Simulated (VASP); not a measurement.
# TiO2 (P4_2/mnm) in VASP: further runs

TiO2 is run at these levels: PBEsol; tasks: single point, relaxation of cell and atoms.

Program: VASP 6.6.1. These are calculated values, not measurements. Logs are shortened: lines on timing, memory, paths and dates and some standing lists are left out, and cuts for length are marked.

**1. The cell of the first run**

The structure is tetragonal, space group P4_2/mnm (No. 136). The conventional cell has a = 4.591 Å, b = 4.591 Å, c = 2.939 Å, α = 90.00°, β = 90.00°, γ = 90.00°. Within 2.6 Å of Ti (site symmetry mmm) lie 6 O at 1.94 to 1.98 Å. O (site symmetry m2m) has 3 Ti at 1.94 to 1.98 Å and 1 O at 2.54 Å within 2.6 Å.

**2. Single point, PBEsol**

Contents of INCAR:

```
PREC = Accurate
ENCUT = 520
EDIFF = 1E-7
ISMEAR = 0
SIGMA = 0.02
LREAL = False
LASPH = True
NELM = 80
ALGO = Normal
ISIF = 2
LWAVE = False
LCHARG = False
GGA = PS
NBANDS = 33
```

Contents of KPOINTS:

```
Automatic mesh
0
Gamma
  6 6 10
```

Contents of POSCAR:

```
TiO2
1.0
    4.5910812138      0.0000000000      0.0000000000
    0.0000000000      4.5910812138      0.0000000000
    0.0000000000      0.0000000000      2.9392265587
Ti O
2 4
Direct
    0.5000000000      0.5000000000      0.5000000000
    0.0000000000      0.0000000000      0.0000000000
    0.6955553159      0.6955553159      0.0000000000
    0.8044446841      0.1955553159      0.5000000000
    0.3044446841      0.3044446841      0.0000000000
    0.1955553159      0.8044446841      0.5000000000
```

Potentials or basis: VASP PAW PBE potentials, release 64 (Ti_sv, O).

On the command line:

```
> cat potpaw_PBE.64/Ti_sv/POTCAR potpaw_PBE.64/O/POTCAR > POTCAR
> mpirun -np 1 vasp_std > vasp.out
```

OUTCAR:

```text
PREC = Accurate
   ENCUT = 520
   EDIFF = 1E-7
   ISMEAR = 0
   LREAL = False
   LASPH = True
   NELM = 80
   ISIF = 2
   GGA = PS

 ion  position               nearest neighbor table
   1  0.500  0.500  0.500-   3 1.94   5 1.94   3 1.94   5 1.94   4 1.98   6 1.98
   2  0.000  0.000  0.000-   4 1.94   6 1.94   4 1.94   6 1.94   5 1.98   3 1.98
   3  0.696  0.696  0.000-   1 1.94   1 1.94   2 1.98
   4  0.804  0.196  0.500-   2 1.94   2 1.94   1 1.98
   5  0.304  0.304  0.000-   1 1.94   1 1.94   2 1.98
   6  0.196  0.804  0.500-   2 1.94   2 1.94   1 1.98

  LATTYP: Found a simple tetragonal cell.
 ALAT       =     4.5910812138
 C/A-ratio  =     0.6402035647

  Lattice vectors:

 A1 = (   4.5910812138,   0.0000000000,   0.0000000000)
 A2 = (   0.0000000000,   4.5910812138,   0.0000000000)
 A3 = (   0.0000000000,   0.0000000000,   2.9392265587)

Analysis of symmetry for initial positions (statically):
=====================================================================
 Subroutine PRICEL returns:
 Original cell was already a primitive cell.

 Routine SETGRP: Setting up the symmetry group for a
 simple tetragonal supercell.

 Subroutine GETGRP returns: Found 16 space group operations
 (whereof  8 operations were pure point group operations)
 out of a pool of 16 trial point group operations.

The static configuration has the point symmetry D_2h.
 The point group associated with its full space group is D_4h.

Analysis of symmetry for dynamics (positions and initial velocities):
=====================================================================
 Subroutine PRICEL returns:
 Original cell was already a primitive cell.

 Routine SETGRP: Setting up the symmetry group for a
 simple tetragonal supercell.

 Subroutine GETGRP returns: Found 16 space group operations
 (whereof  8 operations were pure point group operations)
 out of a pool of 16 trial point group operations.

The dynamic configuration has the point symmetry D_2h.
 The point group associated with its full space group is D_4h.

 Subroutine INISYM returns: Found 16 space group operations
 (whereof  8 operations are pure point group operations),
 and found     1 'primitive' translations

----------------------------------------------------------------------------------------

                                     Primitive cell

  volume of cell :      61.9531

  direct lattice vectors                    reciprocal lattice vectors
     4.591081214  0.000000000  0.000000000     0.217813616  0.000000000  0.000000000
     0.000000000  4.591081214  0.000000000     0.000000000  0.217813616  0.000000000
     0.000000000  0.000000000  2.939226559     0.000000000  0.000000000  0.340225559

  length of vectors
     4.591081214  4.591081214  2.939226559     0.217813616  0.217813616  0.340225559

  position of ions in fractional coordinates (direct lattice)
     0.500000000  0.500000000  0.500000000
     0.000000000  0.000000000  0.000000000
     0.695555316  0.695555316  0.000000000
     0.804444684  0.195555316  0.500000000
     0.304444684  0.304444684  0.000000000
     0.195555316  0.804444684  0.500000000

  ion indices of the primitive-cell ions
   primitive index   ion index
                 1           1
                 2           2
                 3           3
                 4           4
                 5           5
                 6           6

----------------------------------------------------------------------------------------

 KPOINTS: Automatic mesh

Automatic generation of k-mesh.
 Grid dimensions read from file:
 generate k-points for:    6    6   10

 Generating k-lattice:

  Cartesian coordinates                     Fractional coordinates (reciprocal lattice)
     0.036302269  0.000000000  0.000000000     0.166666667  0.000000000  0.000000000
     0.000000000  0.036302269  0.000000000     0.000000000  0.166666667  0.000000000
     0.000000000  0.000000000  0.034022556     0.000000000  0.000000000  0.100000000

  Length of vectors
     0.036302269  0.036302269  0.034022556

  Shift w.r.t. Gamma in fractional coordinates (k-lattice)
     0.000000000  0.000000000  0.000000000

 Subroutine IBZKPT returns following result:
 ===========================================

 Found     60 irreducible k-points:

 Following reciprocal coordinates:
            Coordinates               Weight
  0.000000  0.000000  0.000000      1.000000
  0.166667  0.000000  0.000000      4.000000
  0.333333  0.000000  0.000000      4.000000
  0.500000  0.000000  0.000000      2.000000
  0.166667  0.166667  0.000000      4.000000
  0.333333  0.166667  0.000000      8.000000
[... 16 lines left out ...]
  0.333333  0.000000  0.200000      8.000000
  0.500000  0.000000  0.200000      4.000000
 [... further k-points ...]
   k-points           NKPTS =     60   k-points in BZ     NKDIM =     60   number of bands    NBANDS=     33
   number of dos      NEDOS =    301   number of ions     NIONS =      6
   total plane-waves  NPLWV =  31104
   dimension x,y,z NGX =    36 NGY =   36 NGZ =   24
   dimension x,y,z NGXF=    72 NGYF=   72 NGZF=   48
   ions per type =               2   4
   NGX,Y,Z   is equivalent  to a cutoff of  13.04, 13.04, 13.57 a.u.
   NGXF,Y,Z  is equivalent  to a cutoff of  26.07, 26.07, 27.15 a.u.
 SYSTEM =  unknown system
   PREC   = accura    normal or accurate (medium, high low for compatibility)
   ISTART =      0    job   : 0-new  1-cont  2-samecut
   ICHARG =      2    charge: 1-file 2-atom 10-const
   ISPIN  =      1    spin polarized calculation?
   LNONCOLLINEAR =      F non collinear calculations
   LSORBIT =      F    spin-orbit coupling
   LASPH  =      T    aspherical Exc in radial PAW
   ENCUT  =  520.0 eV  38.22 Ry    6.18 a.u.   8.54  8.54  5.47*2*pi/ulx,y,z
   NELM   =     80;   NELMIN=  2; NELMDL= -5     # of ELM steps
   EDIFF  = 0.1E-06   stopping-criterion for ELM
   LREAL  =      F    real-space projection
   EDIFFG = 0.1E-05   stopping-criterion for IOM
   NSW    =      0    number of steps for IOM
   IBRION =     -1    ionic relax: 0-MD 1-quasi-New 2-CG
   NFREE  =      0    steps in history (QN), initial steepest desc. (CG)
   ISIF   =      2    stress and relaxation
   ISYM   =      2    0-nonsym 1-usesym 2-fastsym
   POTIM  = 0.5000    time-step for ionic-motion
   TEBEG  =    0.0;   TEEND  =   0.0 temperature during run
   PSTRESS=    0.0 pullay stress
   NELECT =      48.0000    total number of electrons
   NUPDOWN=      -1.0000    fix difference up-down
   EMIN   =  10.00;   EMAX   =-10.00  energy-range for DOS
   EFERMI =   0.00;   METHOD = LEGACY
   ISMEAR =     0;   SIGMA  =   0.02  broadening in eV -4-tet -1-fermi 0-gaus
   EFERMI_NEDOS =   21; number of points for ismear=-14 and -15
   IALGO  =     38    algorithm
   IMIX   =      4    mixing-type and parameters
     AMIX     =   0.40;   BMIX     =  1.00
     AMIX_MAG =   1.60;   BMIX_MAG =  1.00
  volume/ion in A,a.u.               =      10.33        69.68
  Fermi-wavevector in a.u.,A,eV,Ry     =   1.503607  2.841405 30.760500  2.260833
  Thomas-Fermi vector in A             =   2.614695
   LORBIT       =      0    0 simple, 1 ext, 2 COOP (PROOUT), +10 PAW based schemes
   GGA     = PS    functional components
   LHFCALC =     F    Hartree Fock is set to
   AEXX    =    0.0000 exact exchange contribution
   IVDW    =     0    specifies the selected vdW correction
   LEPSILON=     F    determine dielectric tensor
   LRPA    =     F    only Hartree local field effects (RPA)
 non-spin polarized calculation
 Gauss-broadening in eV      SIGMA  =   0.02
  energy-cutoff  :      520.00
  volume of cell :       61.95
 maximum number of plane-waves:      1696
 NGX is ok and might be reduce to    36
   NGX = 17   NGY = 17   NGZ = 11

 number of electron      48.0000020 magnetization

 Free energy of the ion-electron system (eV)
  ---------------------------------------------------
  ext. energy  EPLUGINS =         0.00000000
  ---------------------------------------------------
  free energy    TOTEN  =       -56.09834550 eV

  energy without entropy =      -56.09834550  energy(sigma->0) =      -56.09834550

 E-fermi :   5.0037     XC(G=0): -11.7426

 val. band max:        4.8014826502   @ k =   0.0000   0.0000   0.0000
 cond. band min:       6.6425989010   @ k =   0.0000   0.0000   0.0000
 fundamental gap:      1.8411162508
 Fermi energy:         5.0037134474

 k-point     1 :       0.0000    0.0000    0.0000
  band No.  band energies     occupation
      1     -51.8215      2.00000
      2     -51.8031      2.00000
      3     -28.2522      2.00000
      4     -28.2522      2.00000
      5     -28.0776      2.00000
      6     -28.0776      2.00000
[... 25 lines left out ...]
     32      11.5257      0.00000
     33      11.5325      0.00000

 k-point     2 :       0.1667    0.0000    0.0000
  band No.  band energies     occupation
      1     -51.8202      2.00000
      2     -51.8043      2.00000
      3     -28.2429      2.00000
      4     -28.2419      2.00000
      5     -28.0891      2.00000
      6     -28.0882      2.00000
[... 25 lines left out ...]
     32      11.4297      0.00000
     33      11.4500      0.00000

 k-point     3 :       0.3333    0.0000    0.0000
  band No.  band energies     occupation
      1     -51.8169      2.00000
      2     -51.8077      2.00000
      3     -28.2178      2.00000
      4     -28.2154      2.00000
      5     -28.1180      2.00000
      6     -28.1155      2.00000
[... 25 lines left out ...]
     32      11.2376      0.00000
     33      11.2767      0.00000

 k-point     4 :       0.5000    0.0000    0.0000
  band No.  band energies     occupation
      1     -51.8123      2.00000
      2     -51.8123      2.00000
      3     -28.1953      2.00000
      4     -28.1953      2.00000
      5     -28.1391      2.00000
      6     -28.1391      2.00000
[... 673 lines left out ...]
     32      10.8069      0.00000
     33      11.0209      0.00000

 k-point    23 :       0.3333    0.0000    0.2000
  band No.  band energies     occupation
      1     -51.8005      2.00000
      2     -51.7931      2.00000
      3     -28.2205      2.00000
      4     -28.1993      2.00000
      5     -28.1733      2.00000
      6     -28.1583      2.00000
[... 25 lines left out ...]
     32      10.4064      0.00000
     33      11.0183      0.00000

 k-point    24 :       0.5000    0.0000    0.2000
  band No.  band energies     occupation
      1     -51.7968      2.00000
      2     -51.7968      2.00000
      3     -28.2121      2.00000
      4     -28.2121      2.00000
      5     -28.1524      2.00000
      6     -28.1524      2.00000
[... 25 lines left out ...]
     32      10.2205      0.00000
     33      11.4104      0.00000

 [... further k-points ...]

------------------------ aborting loop because EDIFF is reached ----------------------------------------

  FORCE on cell =-STRESS in cart. coord.  units (eV):
  Direction    XX          YY          ZZ          XY          YZ          ZX
  --------------------------------------------------------------------------------------
  -------------------------------------------------------------------------------------
  Total        0.2214412      0.2214412      0.3235529      0.0000000      0.0000000      0.0000000
  in kB        5.7267209      5.7267209      8.3674460      0.0000000      0.0000000      0.0000000
  external PRESSURE =       6.6069626 kB  Pullay stress =       0.0000000 kB

 VOLUME and BASIS-vectors are now :
 -----------------------------------------------------------------------------
  energy-cutoff  :      520.00
  volume of cell :       61.95
      direct lattice vectors                 reciprocal lattice vectors
     4.591081214  0.000000000  0.000000000     0.217813616  0.000000000  0.000000000
     0.000000000  4.591081214  0.000000000     0.000000000  0.217813616  0.000000000
     0.000000000  0.000000000  2.939226559     0.000000000  0.000000000  0.340225559

 POSITION                                       TOTAL-FORCE (eV/Angst)
 -----------------------------------------------------------------------------------
      2.29554      2.29554      1.46961         0.000000      0.000000      0.000000
      0.00000      0.00000      0.00000         0.000000      0.000000      0.000000
      3.19335      3.19335      0.00000         0.018082      0.018082      0.000000
      3.69327      0.89781      1.46961        -0.018082      0.018082      0.000000
      1.39773      1.39773      0.00000        -0.018082     -0.018082     -0.000000
      0.89781      3.69327      1.46961         0.018082     -0.018082      0.000000
 -----------------------------------------------------------------------------------
    total drift:                                0.000000      0.000000      0.000000

  FREE ENERGIE OF THE ION-ELECTRON SYSTEM (eV)
  ---------------------------------------------------
  free  energy   TOTEN  =       -56.0983455004 eV

  energy  without entropy=      -56.0983455004  energy(sigma->0) =      -56.09834550
```

Run time: 2.2 min. Hardware: 1 thread of Intel Xeon Platinum 8488C (Sapphire Rapids), shared host; peak memory 0.23 GiB.

What came out:

* Free energy: -56.0983 eV
* Pressure: 0.7 GPa
* Largest force: 0.026 eV/Å
* Band gap on the k mesh: 1.84 eV

Forces on the atoms (eV/Å):
```
Ti   0.000  0.000  0.000
Ti   0.000  0.000  0.000
O    0.018  0.018  0.000
O   -0.018  0.018  0.000
O   -0.018 -0.018  0.000
O    0.018 -0.018  0.000
```

Caveat: the PAW data sets were made with another functional, which shifts forces and pressure a little.

**3. Relaxation of cell and atoms, PBEsol**

Contents of INCAR:

```
SYSTEM = TiO2
PREC = Accurate ; ENCUT = 600
EDIFF = 1E-6 ; ISMEAR = 0
SIGMA = 0.02 ; LREAL = .FALSE.
LASPH = .TRUE. ; NELM = 100
ALGO = Normal ; ISIF = 3
LWAVE = .FALSE. ; LCHARG = .FALSE.
GGA = PS ; IBRION = 2
NSW = 80 ; EDIFFG = -0.01
```

Contents of KPOINTS:

```
Automatic mesh
0
G
  6 6 10
  0 0 0
```

POSCAR is that of step 2.

Potentials or basis: VASP PAW PBE potentials, release 64 (Ti_sv, O).

On the command line:

```
> cat potpaw_PBE.64/Ti_sv/POTCAR potpaw_PBE.64/O/POTCAR > POTCAR
> mpirun -np 1 vasp_std > vasp.out
```

Run time: 4.9 min. Hardware: 1 thread of Intel Xeon Platinum 8488C (Sapphire Rapids), shared host; peak memory 0.26 GiB.

Results (log left out):

| Property | Result |
| --- | --- |
| Free energy | -56.1066 eV |
| Relaxed volume | 10.34 Å³/atom |
| Relaxed cell | a = 4.593 Å, b = 4.593 Å, c = 2.942 Å, α = 90.00°, β = 90.00°, γ = 90.00° |
| Space group after relaxing (to 0.1 Å) | P4_2/mnm (No. 136) |
| Energy gained by relaxing | 0.0 meV/atom |
| Ionic steps | 3 |
| Pressure after relaxing | 0.0 GPa |
| Largest force after relaxing | 0.005 eV/Å |
| Band gap on the k mesh | 1.83 eV |

Forces in eV/Å, atoms in the order of the input:
```
Ti   0.000  0.000  0.000
Ti   0.000  0.000  0.000
O    0.004  0.004  0.000
O   -0.004  0.004  0.000
O   -0.004 -0.004  0.000
O    0.004 -0.004  0.000
```

Step by step:
```
step  energy change (eV)  largest force (eV/Å)  pressure (GPa)  volume (Å³)
   1              0.0000                0.0239            0.44        61.95
   2              0.0002                0.0214           -0.63        62.21
   3             -0.0002                0.0052           -0.01        62.06
```

Final structure:
```cif
data_structure
_symmetry_space_group_name_H-M 'P 1'
_symmetry_Int_Tables_number 1
_cell_length_a 4.5932
_cell_length_b 4.5932
_cell_length_c 2.9415
_cell_angle_alpha 90.000
_cell_angle_beta 90.000
_cell_angle_gamma 90.000
_cell_volume 62.06
loop_
_atom_site_label
_atom_site_type_symbol
_atom_site_fract_x
_atom_site_fract_y
_atom_site_fract_z
_atom_site_occupancy
Ti1 Ti 0.50000 0.50000 0.50000 1
Ti2 Ti 0.00000 0.00000 0.00000 1
O1 O 0.69563 0.69563 0.00000 1
O2 O 0.80437 0.19563 0.50000 1
O3 O 0.30437 0.30437 0.00000 1
O4 O 0.19563 0.80437 0.50000 1
```

Levels at points of the mesh, in eV from the valence-band top:
| k point | band 20 | band 21 | band 22 | band 23 | band 24 | band 25 | band 26 | band 27 | band 28 |
| --- | --- | --- | --- | --- | --- | --- | --- | --- | --- |
| (0.00, 0.00, 0.00) | -1.97 | -0.69 | -0.46 | -0.46 | 0.00 | 1.83 | 2.11 | 2.41 | 2.51 |
| (0.50, 0.00, 0.00) | -3.10 | -1.64 | -1.64 | -0.76 | -0.76 | 2.52 | 2.52 | 3.04 | 3.04 |
| (0.50, 0.50, 0.00) | -2.25 | -1.29 | -1.29 | -1.09 | -1.09 | 1.87 | 1.87 | 2.53 | 2.53 |
| (0.00, 0.00, 0.50) | -2.81 | -2.42 | -2.42 | -1.45 | -1.45 | 2.98 | 2.98 | 3.22 | 3.22 |
| (0.50, 0.00, 0.50) | -2.41 | -2.08 | -2.08 | -1.06 | -1.06 | 1.88 | 1.88 | 3.25 | 3.25 |
| (0.50, 0.50, 0.50) | -2.78 | -1.31 | -1.31 | -0.68 | -0.68 | 2.59 | 2.59 | 3.21 | 3.21 |

Caveat: the PAW data sets were made with another functional, which shifts forces and pressure a little.
